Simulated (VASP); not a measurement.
Input of a VASP 6.6.1 run:

Contents of INCAR:

```
SYSTEM = Si
ALGO = Normal
EDIFF = 1E-6
ENCUT = 520
GGA = PE
ISIF = 2
ISMEAR = 0
LASPH = .TRUE.
LCHARG = .FALSE.
LREAL = .FALSE.
LWAVE = .FALSE.
NBANDS = 26
NELM = 100
PREC = Accurate
SIGMA = 0.05
```

KPOINTS

```
k-points
0
G
  6 6 6
  0 0 0
```

Contents of POSCAR:

```
Si
1.0
    5.4309400000      0.0000000000      0.0000000000
    0.0000000000     -5.4309400000      0.0000000000
    0.0000000000      0.0000000000     -5.4309400000
Si
8
Direct
    0.5000000000      0.0000000000     -0.0662868675
    0.0000000000      0.5000000000      0.0000000000
    0.0000000000      0.0000000000      0.5000000000
    0.5000000000      0.5000000000      0.5000000000
    0.7500000000      0.7500000000      0.7500000000
    0.2500000000      0.2500000000      0.7500000000
    0.2500000000      0.7500000000      0.2500000000
    0.7500000000      0.2500000000      0.2500000000
```

Potentials or basis: VASP PAW PBE potentials, release 64 (Si).

The run is started by

```bash
$ cat potpaw_PBE.64/Si/POTCAR > POTCAR
$ mpirun -np 1 vasp_std > vasp.out
```

Problem. Predict the band gap on the k mesh.

Solution. 0.14 eV (least direct gap 0.29 eV).

Problem. What does it give for the pressure?

Solution. 3.2 GPa.

Forces on the atoms (eV/Å):
```
Si   0.000  0.000 -4.505
Si   0.000  0.000 -0.571
Si   0.000  0.000  0.322
Si   0.000  0.000  0.322
Si   1.295  1.295  1.280
Si  -1.295 -1.295  1.280
Si   0.551 -0.551  0.936
Si  -0.551  0.551  0.936
```

Caveat: the cell differs from its parent crystal (atom 1 (Si) moved +0.360 Å along Cartesian [0 0 1]); the cell stands under pressure; forces of over 1 eV/Å act on the atoms, so gaps and moduli don't describe the material at rest. A k mesh can miss the band edges.

The PBE single point behind this (8 atoms in its input) took 62 s of wall time on one MPI rank of Intel Xeon 6975P-C (Granite Rapids). The host was shared, so the time is rough.
